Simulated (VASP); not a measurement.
# Hg in VASP: a series of runs, part 2 of 2

VASP 6.6.1.

## (4) Electric field gradients, PBE (equal xy, yz and zx shear strains of +1 %)

The input, INCAR:

```
  ALGO = Normal
  EDIFF = 1E-8
  ENCUT = 520
  GGA = PE
  ISIF = 2
  ISMEAR = -1
  LASPH = True
  LCHARG = False
  LEFG = True
  LREAL = False
  LWAVE = False
  NBANDS = 12
  NELM = 60
  PREC = Accurate
  SIGMA = 0.05
```

The input, KPOINTS:

```
k-points
0
Gamma
  12 12 12
```

The input, POSCAR:

```
Hg
1.0
    3.0936052857      0.0154680264      0.0154680264
    0.0154680264      3.0936052857      0.0154680264
    0.0154680264      0.0154680264      3.0936052857
Hg
1
Direct
    0.0000000000      0.0000000000      0.0000000000
```

Potentials or basis: VASP PAW PBE potentials, release 64 (Hg).

On the command line:

```
cat potpaw_PBE.64/Hg/POTCAR > POTCAR
mpirun -np 1 vasp_std > vasp.out
```

OUTCAR:

```text
EDIFF = 1E-8
   ENCUT = 520
   GGA = PE
   ISIF = 2
   ISMEAR = -1
   LASPH = True
   LREAL = False
   NELM = 60
   PREC = Accurate

 ion  position               nearest neighbor table
   1  0.000  0.000  0.000-

  LATTYP: Found a trigonal (rhomboedric) cell.
 ALAT       =     3.0936826249
 COS(alpha) =     0.0100244988

  Lattice vectors:

 A1 = (   3.0936052857,   0.0154680264,   0.0154680264)
 A2 = (   0.0154680264,   3.0936052857,   0.0154680264)
 A3 = (   0.0154680264,   0.0154680264,   3.0936052857)

Analysis of symmetry for initial positions (statically):
=====================================================================
 Subroutine PRICEL returns:
 Original cell was already a primitive cell.

 Routine SETGRP: Setting up the symmetry group for a
 trigonal (rhombohedral) supercell.

 Subroutine GETGRP returns: Found 12 space group operations
[... 539 lines left out ...]
  external PRESSURE =       1.6439667 kB  Pullay stress =       0.0000000 kB

 VOLUME and BASIS-vectors are now :
 -----------------------------------------------------------------------------
  energy-cutoff  :      520.00
  volume of cell :       29.60
      direct lattice vectors                 reciprocal lattice vectors
     3.093605286  0.015468026  0.015468026     0.323263526 -0.001608276 -0.001608276
     0.015468026  3.093605286  0.015468026    -0.001608276  0.323263526 -0.001608276
     0.015468026  0.015468026  3.093605286    -0.001608276 -0.001608276  0.323263526

 POSITION                                       TOTAL-FORCE (eV/Angst)
 -----------------------------------------------------------------------------------
      0.00000      0.00000      0.00000        -0.000000     -0.000000      0.000000
 -----------------------------------------------------------------------------------
    total drift:                                0.000000      0.000000      0.000000

  FREE ENERGIE OF THE ION-ELECTRON SYSTEM (eV)
  ---------------------------------------------------
  free  energy   TOTEN  =        -0.1620946080 eV

  energy  without entropy=       -0.1582278573  energy(sigma->0) =       -0.16016123

 Electric field gradients (V/A^2)
---------------------------------------------------------------------
 ion       V_xx      V_yy      V_zz      V_xy      V_xz      V_yz
---------------------------------------------------------------------
   1      -0.000    -0.000    -0.000    -2.867    -2.867    -2.867
---------------------------------------------------------------------

 Electric field gradients after diagonalization (V/A^2)
 (convention: |V_zz| > |V_xx| > |V_yy|)
----------------------------------------------------------------------
 ion       V_xx      V_yy      V_zz     asymmetry (V_yy - V_xx)/ V_zz
----------------------------------------------------------------------
   1       2.867     2.867    -5.734       0.000
----------------------------------------------------------------------

           NMR quadrupolar parameters

 Cq : quadrupolar parameter    Cq=e*Q*V_zz/h
 eta: asymmetry parameters     (V_yy - V_xx)/ V_zz
 Q  : nuclear electric quadrupole moment in mb (millibarn)
----------------------------------------------------------------------
 ion       Cq(MHz)       eta       Q (mb)
----------------------------------------------------------------------
   1      -0.014       0.000       1.000
----------------------------------------------------------------------
```

OSZICAR:

```text
N       E                     dE             d eps       ncg     rms          rms(c)
DAV:   1     0.730792227172E+02    0.73079E+02   -0.63551E+03  4768   0.928E+02
DAV:   2     0.113105771607E+01   -0.71948E+02   -0.67692E+02  4928   0.222E+02
DAV:   3    -0.188127316334E+00   -0.13192E+01   -0.13182E+01  5368   0.336E+01
DAV:   4    -0.189660789505E+00   -0.15335E-02   -0.15334E-02  4876   0.121E+00
DAV:   5    -0.189663754958E+00   -0.29655E-05   -0.29656E-05  5456   0.495E-02    0.242E+00
DAV:   6    -0.163721809007E+00    0.25942E-01   -0.67238E-02  5304   0.283E+00    0.193E+00
DAV:   7    -0.162011535870E+00    0.17103E-02   -0.83067E-03  5332   0.842E-01    0.940E-01
DAV:   8    -0.162059941864E+00   -0.48406E-04   -0.86884E-04  4772   0.350E-01    0.316E-02
DAV:   9    -0.162086287994E+00   -0.26346E-04   -0.15394E-05  5156   0.348E-02    0.972E-03
DAV:  10    -0.162094614311E+00   -0.83263E-05   -0.93707E-06  4648   0.288E-02    0.137E-03
DAV:  11    -0.162094569911E+00    0.44401E-07   -0.15273E-07  5132   0.263E-03    0.139E-03
DAV:  12    -0.162094580190E+00   -0.10279E-07   -0.10367E-08  5100   0.933E-04    0.310E-04
DAV:  13    -0.162094600269E+00   -0.20079E-07   -0.41488E-10  2684   0.157E-04    0.758E-05
DAV:  14    -0.162094607969E+00   -0.77005E-08   -0.41140E-11  2412   0.543E-05
   1 F= -.16209461E+00 E0= -.16016123E+00  d E =-.386675E-02
```

stdout:

```text
POSCAR found type information on POSCAR Hg
 POSCAR found :  1 types and       1 ions
 scaLAPACK will be used
 LDA part: xc-table for (Slater+PW92), standard interpolation
 POSCAR, INCAR and KPOINTS ok, starting setup
 FFT: planning ... GRIDC
 FFT: planning ... GRID_SOFT
 FFT: planning ... GRID
 WAVECAR not read
 entering main loop
ion   1
```

Run time: 52 s. Hardware: 1 thread of Intel Xeon 8259CL, shared host; peak memory 0.19 GiB.

Results:

* Free energy: -0.1621 eV
* Pressure: 0.2 GPa
* Band gap on the k mesh: zero (bands 6 and 7 overlap by 5.06 eV)
* Largest electric field gradient by atom: Hg -5.7 V/Å²

Levels at points of the mesh, in eV from the Fermi level:
```tsv
k point	band 2	band 3	band 4	band 5	band 6	band 7	band 8	band 9	band 10	band 11
(0.00, 0.00, 0.00)	-7.66	-7.66	-5.93	-5.93	-5.92	9.50	9.50	9.52	12.65	14.46
(0.50, 0.00, 0.00)	-7.31	-6.47	-6.46	-5.88	-2.96	-1.38	12.93	12.93	14.05	14.57
(0.50, 0.50, 0.00)	-7.26	-6.38	-6.37	-5.41	0.18	1.47	1.62	7.04	16.81	17.08
(0.50, 0.50, 0.50)	-7.21	-7.21	-5.38	-5.38	3.69	4.35	4.57	4.57	8.68	10.49
```

Electric field gradients, principal values (V/Å²):
| atom | least | middle | greatest (by size) |
| --- | --- | --- | --- |
| 1 Hg | 2.867 | 2.867 | -5.734 |

Caveat: the cell differs from its parent crystal (equal xy, yz and zx shear strains of +1 %); without QUAD_EFG the Cq values of the log hold for a quadrupole moment of 1 mb, not for the nuclei; spin-orbit coupling is left out, which moves the levels of the heavy elements.
